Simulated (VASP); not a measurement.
# Os (Pm-3m) in VASP: single point with PBE

Aim: the single point of Os with PBE.

All numbers are computed with VASP 6.6.1; they aren't measurements. Logs are shortened: lines on timing, memory, paths and dates and some standing lists are left out, and cuts for length are marked.

## 1. The cell of the first run

The structure is cubic, space group Pm-3m (No. 221). The conventional cell has a = 2.334 Å, b = 2.334 Å, c = 2.334 Å, α = 90.00°, β = 90.00°, γ = 90.00°. Os (site symmetry m-3m) has 6 Os at 2.33 Å within 3.1 Å.

This isn't the form of Os at room conditions, which is hcp.

## 2. Single point, PBE

INCAR

```
ALGO = Normal
EDIFF = 1E-6
ENCUT = 600
GGA = PE
GGA_COMPAT = False
ISIF = 2
ISMEAR = -5
LASPH = True
LCHARG = False
LREAL = False
LWAVE = False
NBANDS = 10
NELM = 120
PREC = Accurate
SIGMA = 0.1
```

KPOINTS

```
k-points
0
Gamma
  17 17 17
```

POSCAR

```
Os
1.0
    2.3343228866      0.0000000000      0.0000000000
    0.0000000000      2.3343228866      0.0000000000
    0.0000000000      0.0000000000      2.3343228866
Os
1
Direct
    0.0000000000      0.0000000000      0.0000000000
```

Potentials or basis: VASP PAW PBE potentials, release 64 (Os).

The run is started by

```console
cat potpaw_PBE.64/Os/POTCAR > POTCAR
mpirun -np 1 vasp_std > vasp.out
```

OUTCAR:

```text
EDIFF = 1E-6
   ENCUT = 600
   GGA = PE
   ISIF = 2
   ISMEAR = -5
   LASPH = True
   LREAL = False
   NELM = 120
   PREC = Accurate

 ion  position               nearest neighbor table
   1  0.000  0.000  0.000-

  LATTYP: Found a simple cubic cell.
 ALAT       =     2.3343228866

  Lattice vectors:

 A1 = (   2.3343228866,   0.0000000000,   0.0000000000)
 A2 = (   0.0000000000,   2.3343228866,   0.0000000000)
 A3 = (   0.0000000000,   0.0000000000,   2.3343228866)

Analysis of symmetry for initial positions (statically):
=====================================================================
 Subroutine PRICEL returns:
 Original cell was already a primitive cell.

 Routine SETGRP: Setting up the symmetry group for a
 simple cubic supercell.

 Subroutine GETGRP returns: Found 48 space group operations
 (whereof 48 operations were pure point group operations)
 out of a pool of 48 trial point group operations.

The static configuration has the point symmetry O_h .

Analysis of symmetry for dynamics (positions and initial velocities):
=====================================================================
 Subroutine PRICEL returns:
 Original cell was already a primitive cell.

 Routine SETGRP: Setting up the symmetry group for a
 simple cubic supercell.

 Subroutine GETGRP returns: Found 48 space group operations
 (whereof 48 operations were pure point group operations)
 out of a pool of 48 trial point group operations.

The dynamic configuration has the point symmetry O_h .

 Subroutine INISYM returns: Found 48 space group operations
 (whereof 48 operations are pure point group operations),
 and found     1 'primitive' translations

----------------------------------------------------------------------------------------

                                     Primitive cell

  volume of cell :      12.7199

  direct lattice vectors                    reciprocal lattice vectors
     2.334322887  0.000000000  0.000000000     0.428389751  0.000000000  0.000000000
     0.000000000  2.334322887  0.000000000     0.000000000  0.428389751  0.000000000
     0.000000000  0.000000000  2.334322887     0.000000000  0.000000000  0.428389751

  length of vectors
     2.334322887  2.334322887  2.334322887     0.428389751  0.428389751  0.428389751

  position of ions in fractional coordinates (direct lattice)
     0.000000000  0.000000000  0.000000000

  ion indices of the primitive-cell ions
   primitive index   ion index
                 1           1

----------------------------------------------------------------------------------------

 KPOINTS: k-points

Automatic generation of k-mesh.
 Grid dimensions read from file:
 generate k-points for:   17   17   17

 Generating k-lattice:

  Cartesian coordinates                     Fractional coordinates (reciprocal lattice)
     0.025199397  0.000000000  0.000000000     0.058823529  0.000000000  0.000000000
     0.000000000  0.025199397  0.000000000     0.000000000  0.058823529  0.000000000
     0.000000000  0.000000000  0.025199397     0.000000000  0.000000000  0.058823529

  Length of vectors
     0.025199397  0.025199397  0.025199397

  Shift w.r.t. Gamma in fractional coordinates (k-lattice)
     0.000000000  0.000000000  0.000000000

 TETIRR: Found   2433 inequivalent tetrahedra from    29478

 Subroutine IBZKPT returns following result:
 ===========================================

 Found    165 irreducible k-points:

 Following reciprocal coordinates:
            Coordinates               Weight
  0.000000  0.000000  0.000000      1.000000
  0.058824  0.000000  0.000000      6.000000
  0.117647  0.000000  0.000000      6.000000
  0.176471  0.000000  0.000000      6.000000
  0.235294  0.000000  0.000000      6.000000
  0.294118  0.000000  0.000000      6.000000
[... 16 lines left out ...]
  0.411765  0.117647  0.000000     24.000000
  0.470588  0.117647  0.000000     24.000000
 [... further k-points ...]
   k-points           NKPTS =    165   k-points in BZ     NKDIM =    165   number of bands    NBANDS=     10
   number of dos      NEDOS =    301   number of ions     NIONS =      1
   total plane-waves  NPLWV =   8000
   dimension x,y,z NGX =    20 NGY =   20 NGZ =   20
   dimension x,y,z NGXF=    40 NGYF=   40 NGZF=   40
   ions per type =               1
   NGX,Y,Z   is equivalent  to a cutoff of  14.24, 14.24, 14.24 a.u.
   NGXF,Y,Z  is equivalent  to a cutoff of  28.49, 28.49, 28.49 a.u.
 SYSTEM =  unknown system
   PREC   = accura    normal or accurate (medium, high low for compatibility)
   ISTART =      0    job   : 0-new  1-cont  2-samecut
   ICHARG =      2    charge: 1-file 2-atom 10-const
   ISPIN  =      1    spin polarized calculation?
   LNONCOLLINEAR =      F non collinear calculations
   LSORBIT =      F    spin-orbit coupling
   LASPH  =      T    aspherical Exc in radial PAW
   ENCUT  =  600.0 eV  44.10 Ry    6.64 a.u.   4.66  4.66  4.66*2*pi/ulx,y,z
   NELM   =    120;   NELMIN=  2; NELMDL= -5     # of ELM steps
   EDIFF  = 0.1E-05   stopping-criterion for ELM
   LREAL  =      F    real-space projection
   EDIFFG = 0.1E-04   stopping-criterion for IOM
   NSW    =      0    number of steps for IOM
   IBRION =     -1    ionic relax: 0-MD 1-quasi-New 2-CG
   NFREE  =      0    steps in history (QN), initial steepest desc. (CG)
   ISIF   =      2    stress and relaxation
   ISYM   =      2    0-nonsym 1-usesym 2-fastsym
   POTIM  = 0.5000    time-step for ionic-motion
   TEBEG  =    0.0;   TEEND  =   0.0 temperature during run
   PSTRESS=    0.0 pullay stress
   NELECT =       8.0000    total number of electrons
   NUPDOWN=      -1.0000    fix difference up-down
   EMIN   =  10.00;   EMAX   =-10.00  energy-range for DOS
   EFERMI =   0.00;   METHOD = LEGACY
   ISMEAR =    -5;   SIGMA  =   0.10  broadening in eV -4-tet -1-fermi 0-gaus
   EFERMI_NEDOS =   21; number of points for ismear=-14 and -15
   IALGO  =     38    algorithm
   IMIX   =      4    mixing-type and parameters
     AMIX     =   0.40;   BMIX     =  1.00
     AMIX_MAG =   1.60;   BMIX_MAG =  1.00
  volume/ion in A,a.u.               =      12.72        85.84
  Fermi-wavevector in a.u.,A,eV,Ry     =   1.402633  2.650591 26.767802  1.967378
  Thomas-Fermi vector in A             =   2.525375
   LORBIT       =      0    0 simple, 1 ext, 2 COOP (PROOUT), +10 PAW based schemes
   GGA     = PE    functional components
   LHFCALC =     F    Hartree Fock is set to
   AEXX    =    0.0000 exact exchange contribution
   IVDW    =     0    specifies the selected vdW correction
   LEPSILON=     F    determine dielectric tensor
   LRPA    =     F    only Hartree local field effects (RPA)
 non-spin polarized calculation
 Fermi weights with tetrahedron method with Bloechl corrections
  energy-cutoff  :      600.00
  volume of cell :       12.72
 maximum number of plane-waves:       445
 NGX is ok and might be reduce to    20

 number of electron       8.0000000 magnetization

 Free energy of the ion-electron system (eV)
  ---------------------------------------------------
  ext. energy  EPLUGINS =         0.00000000
  ---------------------------------------------------
  free energy    TOTEN  =        -8.37935821 eV

  energy without entropy =       -8.37935821  energy(sigma->0) =       -8.37935821

 E-fermi :  11.3850     XC(G=0): -14.4250

 val. band max:       11.4544860015   @ k =   0.4706   0.3529   0.0000
 cond. band min:      11.3031063162   @ k =   0.3529   0.1765   0.0000
 fundamental gap:     -0.1513796853
 Fermi energy:        11.3850476712

 k-point     1 :       0.0000    0.0000    0.0000
  band No.  band energies     occupation
      1      -0.5746      2.00000
      2       2.7442      2.00000
      3       2.7442      2.00000
      4      14.8030      0.00000
      5      14.8030      0.00000
      6      14.8030      0.00000
      7      28.8974      0.00000
      8      28.8974      0.00000
      9      28.8974      0.00000
     10      36.4669      0.00000

 k-point     2 :       0.0588    0.0000    0.0000
  band No.  band energies     occupation
      1      -0.4231      2.00000
      2       2.7817      2.00000
      3       2.9272      2.00000
      4      14.5508      0.00000
      5      14.5508      0.00000
      6      14.8210      0.00000
      7      28.0752      0.00000
      8      29.2266      0.00000
      9      29.2266      0.00000
     10      37.0785      0.00000

 k-point     3 :       0.1176    0.0000    0.0000
  band No.  band energies     occupation
      1      -0.0116      2.00000
      2       2.8907      2.00000
      3       3.4895      2.00000
      4      13.8836      0.00000
      5      13.8836      0.00000
      6      14.8729      0.00000
      7      26.3324      0.00000
      8      30.1141      0.00000
      9      30.1141      0.00000
     10      35.4796      0.00000

 k-point     4 :       0.1765    0.0000    0.0000
  band No.  band energies     occupation
      1       0.5595      2.00000
      2       3.0603      2.00000
      3       4.4394      2.00000
      4      12.9909      0.00000
      5      12.9909      0.00000
      6      14.9524      0.00000
      7      24.4607      0.00000
      8      31.3434      0.00000
      9      31.3434      0.00000
     10      33.2826      0.00000

 k-point     5 :       0.2353    0.0000    0.0000
  band No.  band energies     occupation
      1       1.1964      2.00000
      2       3.2722      2.00000
      3       5.7058      2.00000
      4      12.0499     -0.09880
      5      12.0499     -0.11784
      6      15.0495      0.00000
      7      22.8135      0.00000
      8      31.3427      0.00000
      9      32.7093      0.00000
     10      32.7093      0.00000

 k-point     6 :       0.2941    0.0000    0.0000
  band No.  band energies     occupation
      1       1.8427      2.00000
      2       3.5012      2.00000
      3       7.0903      2.00000
      4      11.1862      1.68974
      5      11.1862      1.59962
      6      15.1516      0.00000
      7      21.6167      0.00000
      8      29.7155      0.00000
      9      34.0671      0.00000
     10      34.0671      0.00000
[... 183 lines left out ...]
 k-point    21 :       0.2941    0.1176    0.0000
  band No.  band energies     occupation
      1       2.3706      2.00000
      2       4.1342      2.00000
      3       6.9364      2.00000
      4      10.6483      2.03781
      5      11.2915      1.31036
      6      14.3325      0.00000
      7      22.4681      0.00000
      8      30.0046      0.00000
      9      31.4378      0.00000
     10      35.4691      0.00000

 k-point    22 :       0.3529    0.1176    0.0000
  band No.  band energies     occupation
      1       2.9526      2.00000
      2       4.3950      2.00000
      3       7.2847      2.00000
      4      10.5963      2.00000
      5      10.9592      1.89857
      6      14.4404      0.00000
      7      21.6477      0.00000
      8      29.3150      0.00000
      9      31.9108      0.00000
     10      36.7931      0.00000

 k-point    23 :       0.4118    0.1176    0.0000
  band No.  band energies     occupation
      1       3.4307      2.00000
      2       4.6447      2.00000
      3       7.0323      2.00000
      4      10.1073      2.00000
      5      11.6627      0.22306
      6      14.5235      0.00000
      7      21.4375      0.00000
      8      28.5697      0.00000
      9      32.6717      0.00000
     10      36.8211      0.00000

 k-point    24 :       0.4706    0.1176    0.0000
  band No.  band energies     occupation
      1       3.7052      2.00000
      2       4.8343      2.00000
      3       6.7411      2.00000
      4       9.8556      2.00000
      5      12.0972     -0.04879
      6      14.5686      0.00000
      7      21.5871      0.00000
      8      28.1615      0.00000
      9      33.4062      0.00000
     10      34.8937      0.00000

 [... further k-points ...]

------------------------ aborting loop because EDIFF is reached ----------------------------------------

  FORCE on cell =-STRESS in cart. coord.  units (eV):
  Direction    XX          YY          ZZ          XY          YZ          ZX
  --------------------------------------------------------------------------------------
  -------------------------------------------------------------------------------------
  Total       11.1275918     11.1275918     11.1275918     -0.0000000      0.0000000     -0.0000000
  in kB     1401.6158026   1401.6158026   1401.6158026     -0.0000000      0.0000000     -0.0000000
  external PRESSURE =    1401.6158026 kB  Pullay stress =       0.0000000 kB

 VOLUME and BASIS-vectors are now :
 -----------------------------------------------------------------------------
  energy-cutoff  :      600.00
  volume of cell :       12.72
      direct lattice vectors                 reciprocal lattice vectors
     2.334322887  0.000000000  0.000000000     0.428389751  0.000000000  0.000000000
     0.000000000  2.334322887  0.000000000     0.000000000  0.428389751  0.000000000
     0.000000000  0.000000000  2.334322887     0.000000000  0.000000000  0.428389751

 POSITION                                       TOTAL-FORCE (eV/Angst)
 -----------------------------------------------------------------------------------
      0.00000      0.00000      0.00000         0.000000      0.000000      0.000000
 -----------------------------------------------------------------------------------
    total drift:                               -0.000000      0.000000      0.000000

  FREE ENERGIE OF THE ION-ELECTRON SYSTEM (eV)
  ---------------------------------------------------
  free  energy   TOTEN  =        -8.3793582106 eV

  energy  without entropy=       -8.3793582106  energy(sigma->0) =       -8.37935821
```

Run time: 20 s. Hardware: 1 thread of Intel Xeon 8481C, shared host; peak memory 0.15 GiB.

Results:

```
Free energy            : -8.3794 eV
Pressure               : 140.2 GPa
Band gap on the k mesh : zero (bands 4 and 5 overlap by 8.76 eV)
```

Caveat: the cell stands under pressure; spin-orbit coupling is left out, which moves the levels of the heavy elements; tetrahedron occupations give inexact forces and stress in metals.
